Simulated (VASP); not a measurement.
# SrCdBSe4 (Ama2) in VASP: single point with PBE

Aim: the single point of SrCdBSe4 with PBE.

Program: VASP 6.6.1. These are calculated values, not measurements. Logs are shortened: lines on timing, memory, paths and dates and some standing lists are left out, and cuts for length are marked.

**1. The cell of the first run**

Symmetry: Ama2, No. 40, orthorhombic system. The conventional cell has a = 10.249 Å, b = 10.644 Å, c = 6.660 Å, α = 90.00°, β = 90.00°, γ = 90.00°. Sr (site symmetry 2) has 12 Se at 3.15 to 5.17 Å and 6 B at 4.04 to 4.88 Å and 6 Cd at 4.21 to 4.93 Å and 2 Sr at 5.12 Å within 5.2 Å. Cd (site symmetry m) has 4 Se at 2.59 to 2.72 Å and 1 B at 3.31 Å within 3.4 Å. B (site symmetry m) has 4 Se at 2.04 to 2.09 Å within 2.7 Å. Se (site symmetry 1) has 1 B at 2.09 Å and 1 Cd at 2.72 Å within 2.8 Å. Within 2.8 Å of Se (site symmetry m) lie 1 B at 2.08 Å and 1 Cd at 2.59 Å. Within 2.7 Å of Se (site symmetry m) lie 1 B at 2.04 Å and 1 Cd at 2.69 Å.

**2. Single point, PBE**

File INCAR:

```
ALGO = Normal ; EDIFF = 1E-7
ENCUT = 520 ; GGA = PE
ISIF = 2 ; ISMEAR = -1
LASPH = True ; LCHARG = False
LREAL = False ; LWAVE = False
NBANDS = 62 ; NELM = 80
PREC = Accurate ; SIGMA = 0.1
```

File KPOINTS:

```
k-points
0
Gamma
  3 5 5
```

File POSCAR:

```
SrCdBSe4
1.0
  -10.2491851120      0.0000000000      0.0000000000
    0.0000000000     -5.3221628498      3.3300764141
    0.0000000000      5.3221628498      3.3300764141
Sr Cd B Se
2 2 2 8
Direct
    0.0000000000      0.0117428230      0.0117428230
    0.5000000000      0.0117428230      0.0117428230
    0.2500000000      0.6043847415      0.2716831510
    0.7500000000      0.2716831510      0.6043847415
    0.2500000000      0.2761442500      0.6903442088
    0.7500000000      0.6903442088      0.2761442500
    0.5894159316      0.8881769662      0.4629352951
    0.4105840684      0.4629352951      0.8881769662
    0.9105840684      0.8881769662      0.4629352951
    0.0894159316      0.4629352951      0.8881769662
    0.2500000000      0.9472023972      0.6963504074
    0.7500000000      0.6963504074      0.9472023972
    0.2500000000      0.2107011103      0.3418195654
    0.7500000000      0.3418195654      0.2107011103
```

Potentials or basis: VASP PAW PBE potentials, release 64 (Sr_sv, Cd, B, Se).

Started as:

```bash
> cat potpaw_PBE.64/Sr_sv/POTCAR potpaw_PBE.64/Cd/POTCAR potpaw_PBE.64/B/POTCAR potpaw_PBE.64/Se/POTCAR > POTCAR
> mpirun -np 1 vasp_std > vasp.out
```

OUTCAR:

```text
EDIFF = 1E-7
   ENCUT = 520
   GGA = PE
   ISIF = 2
   ISMEAR = -1
   LASPH = True
   LREAL = False
   NELM = 80
   PREC = Accurate

 ion  position               nearest neighbor table
   1  0.000  0.012  0.012-  11 3.15  12 3.15  13 3.19  14 3.19   9 3.31  10 3.31   9 3.37  10 3.37
                             3 4.21   4 4.21   3 4.41   4 4.41   2 5.12   2 5.12
   2  0.500  0.012  0.012-  11 3.15  12 3.15  13 3.19  14 3.19   7 3.31   8 3.31   7 3.37   8 3.37
                             3 4.21   4 4.21   3 4.41   4 4.41   1 5.12   1 5.12
   3  0.250  0.604  0.272-  11 2.59  13 2.69   8 2.72  10 2.72   1 4.21   2 4.21   1 4.41   2 4.41

   4  0.750  0.272  0.604-  12 2.59  14 2.69   7 2.72   9 2.72   1 4.21   2 4.21   1 4.41   2 4.41

   5  0.250  0.276  0.690-  13 2.04  11 2.08   8 2.09  10 2.09
   6  0.750  0.690  0.276-  14 2.04  12 2.08   7 2.09   9 2.09
   7  0.589  0.888  0.463-   6 2.09   4 2.72   2 3.31   2 3.37
   8  0.411  0.463  0.888-   5 2.09   3 2.72   2 3.31   2 3.37
   9  0.911  0.888  0.463-   6 2.09   4 2.72   1 3.31   1 3.37
  10  0.089  0.463  0.888-   5 2.09   3 2.72   1 3.31   1 3.37
  11  0.250  0.947  0.696-   5 2.08   3 2.59   1 3.15   2 3.15
  12  0.750  0.696  0.947-   6 2.08   4 2.59   1 3.15   2 3.15
  13  0.250  0.211  0.342-   5 2.04   3 2.69   1 3.19   2 3.19
  14  0.750  0.342  0.211-   6 2.04   4 2.69   1 3.19   2 3.19

  LATTYP: Found a base centered orthorhombic cell.
 ALAT       =     6.6601528282
 B/A-ratio  =     1.5982104276
 C/A-ratio  =     1.5388813705

  Lattice vectors:

 A1 = (   0.0000000000,  -5.3221628498,   3.3300764141)
 A2 = (   0.0000000000,   5.3221628498,   3.3300764141)
 A3 = ( -10.2491851120,   0.0000000000,   0.0000000000)

Analysis of symmetry for initial positions (statically):
=====================================================================
 Subroutine PRICEL returns:
 Original cell was already a primitive cell.

 Routine SETGRP: Setting up the symmetry group for a
 base centered orthorhombic supercell.

 Subroutine GETGRP returns: Found  4 space group operations
 (whereof  2 operations were pure point group operations)
 out of a pool of  8 trial point group operations.

The static configuration has the point symmetry C_2 .
 The point group associated with its full space group is C_2v.

Analysis of symmetry for dynamics (positions and initial velocities):
=====================================================================
 Subroutine PRICEL returns:
 Original cell was already a primitive cell.

 Routine SETGRP: Setting up the symmetry group for a
 base centered orthorhombic supercell.

 Subroutine GETGRP returns: Found  4 space group operations
 (whereof  2 operations were pure point group operations)
 out of a pool of  8 trial point group operations.

The dynamic configuration has the point symmetry C_2 .
 The point group associated with its full space group is C_2v.

 Subroutine INISYM returns: Found  4 space group operations
 (whereof  2 operations are pure point group operations),
 and found     1 'primitive' translations

----------------------------------------------------------------------------------------

                                     Primitive cell

  volume of cell :     363.2969

  direct lattice vectors                    reciprocal lattice vectors
   -10.249185112  0.000000000  0.000000000    -0.097568732  0.000000000  0.000000000
     0.000000000 -5.322162850  3.330076414     0.000000000 -0.093946768  0.150146705
     0.000000000  5.322162850  3.330076414     0.000000000  0.093946768  0.150146705

  length of vectors
    10.249185112  6.278122834  6.278122834     0.097568732  0.177115861  0.177115861

  position of ions in fractional coordinates (direct lattice)
     0.000000000  0.011742823  0.011742823
     0.500000000  0.011742823  0.011742823
     0.250000000  0.604384741  0.271683151
     0.750000000  0.271683151  0.604384741
     0.250000000  0.276144250  0.690344209
     0.750000000  0.690344209  0.276144250
     0.589415932  0.888176966  0.462935295
     0.410584068  0.462935295  0.888176966
     0.910584068  0.888176966  0.462935295
     0.089415932  0.462935295  0.888176966
     0.250000000  0.947202397  0.696350407
     0.750000000  0.696350407  0.947202397
     0.250000000  0.210701110  0.341819565
     0.750000000  0.341819565  0.210701110

  ion indices of the primitive-cell ions
   primitive index   ion index
                 1           1
                 2           2
                 3           3
                 4           4
                 5           5
                 6           6
                 7           7
                 8           8
                 9           9
                10          10
                11          11
                12          12
                13          13
                14          14

----------------------------------------------------------------------------------------

 KPOINTS: k-points

Automatic generation of k-mesh.
 Grid dimensions read from file:
 generate k-points for:    3    5    5

 Generating k-lattice:

  Cartesian coordinates                     Fractional coordinates (reciprocal lattice)
    -0.032522911  0.000000000  0.000000000     0.333333333  0.000000000  0.000000000
     0.000000000 -0.018789354  0.030029341     0.000000000  0.200000000 -0.000000000
     0.000000000  0.018789354  0.030029341     0.000000000 -0.000000000  0.200000000

  Length of vectors
     0.032522911  0.035423172  0.035423172

  Shift w.r.t. Gamma in fractional coordinates (k-lattice)
     0.000000000  0.000000000  0.000000000

 Subroutine IBZKPT returns following result:
 ===========================================

 Found     18 irreducible k-points:

 Following reciprocal coordinates:
            Coordinates               Weight
  0.000000  0.000000  0.000000      1.000000
  0.333333  0.000000  0.000000      2.000000
  0.000000  0.200000  0.000000      4.000000
  0.333333  0.200000  0.000000      8.000000
  0.000000  0.400000  0.000000      4.000000
  0.333333  0.400000  0.000000      8.000000
[... 10 lines left out ...]
  0.000000 -0.400000  0.400000      2.000000
  0.333333 -0.400000  0.400000      4.000000
   k-points           NKPTS =     18   k-points in BZ     NKDIM =     18   number of bands    NBANDS=     62
   number of dos      NEDOS =    301   number of ions     NIONS =     14
   total plane-waves  NPLWV = 184320
   dimension x,y,z NGX =    80 NGY =   48 NGZ =   48
   dimension x,y,z NGXF=   160 NGYF=   96 NGZF=   96
   ions per type =               2   2   2   8
   NGX,Y,Z   is equivalent  to a cutoff of  12.98, 12.71, 12.71 a.u.
   NGXF,Y,Z  is equivalent  to a cutoff of  25.95, 25.42, 25.42 a.u.
 SYSTEM =  unknown system
   PREC   = accura    normal or accurate (medium, high low for compatibility)
   ISTART =      0    job   : 0-new  1-cont  2-samecut
   ICHARG =      2    charge: 1-file 2-atom 10-const
   ISPIN  =      1    spin polarized calculation?
   LNONCOLLINEAR =      F non collinear calculations
   LSORBIT =      F    spin-orbit coupling
   LASPH  =      T    aspherical Exc in radial PAW
   ENCUT  =  520.0 eV  38.22 Ry    6.18 a.u.  19.06 11.67 11.67*2*pi/ulx,y,z
   NELM   =     80;   NELMIN=  2; NELMDL= -5     # of ELM steps
   EDIFF  = 0.1E-06   stopping-criterion for ELM
   LREAL  =      F    real-space projection
   EDIFFG = 0.1E-05   stopping-criterion for IOM
   NSW    =      0    number of steps for IOM
   IBRION =     -1    ionic relax: 0-MD 1-quasi-New 2-CG
   NFREE  =      0    steps in history (QN), initial steepest desc. (CG)
   ISIF   =      2    stress and relaxation
   ISYM   =      2    0-nonsym 1-usesym 2-fastsym
   POTIM  = 0.5000    time-step for ionic-motion
   TEBEG  =    0.0;   TEEND  =   0.0 temperature during run
   PSTRESS=    0.0 pullay stress
   NELECT =      98.0000    total number of electrons
   NUPDOWN=      -1.0000    fix difference up-down
   EMIN   =  10.00;   EMAX   =-10.00  energy-range for DOS
   EFERMI =   0.00;   METHOD = LEGACY
   ISMEAR =    -1;   SIGMA  =   0.10  broadening in eV -4-tet -1-fermi 0-gaus
   EFERMI_NEDOS =   21; number of points for ismear=-14 and -15
   IALGO  =     38    algorithm
   IMIX   =      4    mixing-type and parameters
     AMIX     =   0.40;   BMIX     =  1.00
     AMIX_MAG =   1.60;   BMIX_MAG =  1.00
  volume/ion in A,a.u.               =      25.95       175.12
  Fermi-wavevector in a.u.,A,eV,Ry     =   1.057782  1.998919 15.223605  1.118903
  Thomas-Fermi vector in A             =   2.193068
   LORBIT       =      0    0 simple, 1 ext, 2 COOP (PROOUT), +10 PAW based schemes
   GGA     = PE    functional components
   LHFCALC =     F    Hartree Fock is set to
   AEXX    =    0.0000 exact exchange contribution
   IVDW    =     0    specifies the selected vdW correction
   LEPSILON=     F    determine dielectric tensor
   LRPA    =     F    only Hartree local field effects (RPA)
 non-spin polarized calculation
  energy-cutoff  :      520.00
  volume of cell :      363.30
 maximum number of plane-waves:      9810
 NGX is ok and might be reduce to    80

 number of electron      98.0000002 magnetization

 Free energy of the ion-electron system (eV)
  ---------------------------------------------------
  ext. energy  EPLUGINS =         0.00000000
  ---------------------------------------------------
  free energy    TOTEN  =       -56.04482162 eV

  energy without entropy =      -55.73256869  energy(sigma->0) =      -55.88869515

 E-fermi :   1.7036     XC(G=0):  -8.9186

 val. band max:        1.6961151285   @ k =   0.3333  -0.4000   0.4000
 cond. band min:       1.7052174835   @ k =   0.3333   0.4000   0.4000
 fundamental gap:      0.0091023550
 Fermi energy:         1.7036141353

 k-point     1 :       0.0000    0.0000    0.0000
  band No.  band energies     occupation
      1     -32.7600      2.00000
      2     -32.7594      2.00000
      3     -14.8531      2.00000
      4     -14.8042      2.00000
      5     -14.7896      2.00000
      6     -14.7847      2.00000
[... 53 lines left out ...]
     60       7.0378      0.00000
     61       7.1507      0.00000

 k-point     2 :       0.3333    0.0000    0.0000
  band No.  band energies     occupation
      1     -32.7599      2.00000
      2     -32.7596      2.00000
      3     -14.8344      2.00000
      4     -14.8013      2.00000
      5     -14.7965      2.00000
      6     -14.7944      2.00000
[... 53 lines left out ...]
     60       7.0273      0.00000
     61       7.1811      0.00000

 k-point     3 :       0.0000    0.2000    0.0000
  band No.  band energies     occupation
      1     -32.7600      2.00000
      2     -32.7594      2.00000
      3     -14.8512      2.00000
      4     -14.8068      2.00000
      5     -14.7918      2.00000
      6     -14.7879      2.00000
[... 949 lines left out ...]
     60       6.8251      0.00000
     61       6.9634      0.00000

 k-point    18 :       0.3333   -0.4000    0.4000
  band No.  band energies     occupation
      1     -32.7598      2.00000
      2     -32.7595      2.00000
      3     -14.8304      2.00000
      4     -14.8088      2.00000
      5     -14.8037      2.00000
      6     -14.8019      2.00000
[... 53 lines left out ...]
     60       6.8211      0.00000
     61       6.9080      0.00000
 [bands above 61 left out]

------------------------ aborting loop because EDIFF is reached ----------------------------------------

  FORCE on cell =-STRESS in cart. coord.  units (eV):
  Direction    XX          YY          ZZ          XY          YZ          ZX
  --------------------------------------------------------------------------------------
  -------------------------------------------------------------------------------------
  Total        0.3288814      0.3711717      0.5695137      0.0000000      0.0000000      0.0000000
  in kB        1.4504015      1.6369059      2.5116150      0.0000000      0.0000000      0.0000000
  external PRESSURE =       1.8663075 kB  Pullay stress =       0.0000000 kB

 VOLUME and BASIS-vectors are now :
 -----------------------------------------------------------------------------
  energy-cutoff  :      520.00
  volume of cell :      363.30
      direct lattice vectors                 reciprocal lattice vectors
   -10.249185112  0.000000000  0.000000000    -0.097568732  0.000000000  0.000000000
     0.000000000 -5.322162850  3.330076414     0.000000000 -0.093946768  0.150146705
     0.000000000  5.322162850  3.330076414     0.000000000  0.093946768  0.150146705

 POSITION                                       TOTAL-FORCE (eV/Angst)
 -----------------------------------------------------------------------------------
      0.00000      0.00000      0.07821         0.000000      0.000000      0.004380
     -5.12459      0.00000      0.07821         0.000000      0.000000      0.004380
     -2.56230     -1.77069      2.91737        -0.000000     -0.002685     -0.000836
     -7.68689      1.77069      2.91737         0.000000      0.002685     -0.000836
     -2.56230      2.20444      3.21848         0.000000     -0.002643     -0.000556
     -7.68689     -2.20444      3.21848         0.000000      0.002643     -0.000556
     -6.04103     -2.26321      4.49931         0.027986      0.011010     -0.003915
     -4.20815      2.26321      4.49931        -0.027986     -0.011010     -0.003915
     -9.33274     -2.26321      4.49931        -0.027986      0.011010     -0.003915
     -0.91644      2.26321      4.49931         0.027986     -0.011010     -0.003915
     -2.56230     -1.33508      5.47316         0.000000      0.005494      0.020331
     -7.68689      1.33508      5.47316         0.000000     -0.005494      0.020331
     -2.56230      0.69783      1.83994         0.000000      0.017559     -0.015490
     -7.68689     -0.69783      1.83994        -0.000000     -0.017559     -0.015490
 -----------------------------------------------------------------------------------
    total drift:                                0.000000      0.000000     -0.000056

  FREE ENERGIE OF THE ION-ELECTRON SYSTEM (eV)
  ---------------------------------------------------
  free  energy   TOTEN  =       -56.0448216185 eV

  energy  without entropy=      -55.7325686871  energy(sigma->0) =      -55.88869515
```

It took 14 min on 1 thread of Intel Xeon 8481C, shared host; peak memory 0.68 GiB.

What came out:

| Item | Value |
| --- | --- |
| Free energy | -56.0448 eV |
| Pressure | 0.2 GPa |
| Largest force | 0.030 eV/Å |
| Band gap on the k mesh | zero (bands 49 and 50 overlap by 0.33 eV) |

Forces on the atoms (eV/Å):
```
Sr   0.000  0.000  0.004
Sr   0.000  0.000  0.004
Cd   0.000 -0.003 -0.001
Cd   0.000  0.003 -0.001
B    0.000 -0.003 -0.001
B    0.000  0.003 -0.001
Se   0.028  0.011 -0.004
Se  -0.028 -0.011 -0.004
Se  -0.028  0.011 -0.004
Se   0.028 -0.011 -0.004
Se   0.000  0.005  0.020
Se   0.000 -0.005  0.020
Se   0.000  0.018 -0.015
Se   0.000 -0.018 -0.015
```

Levels at points of the mesh, in eV from the Fermi level:
```tsv
k point	band 45	band 46	band 47	band 48	band 49	band 50	band 51	band 52	band 53	band 54
(0.00, 0.00, 0.00)	-0.66	-0.51	-0.09	-0.06	0.02	0.30	2.37	3.21	3.76	3.92
```
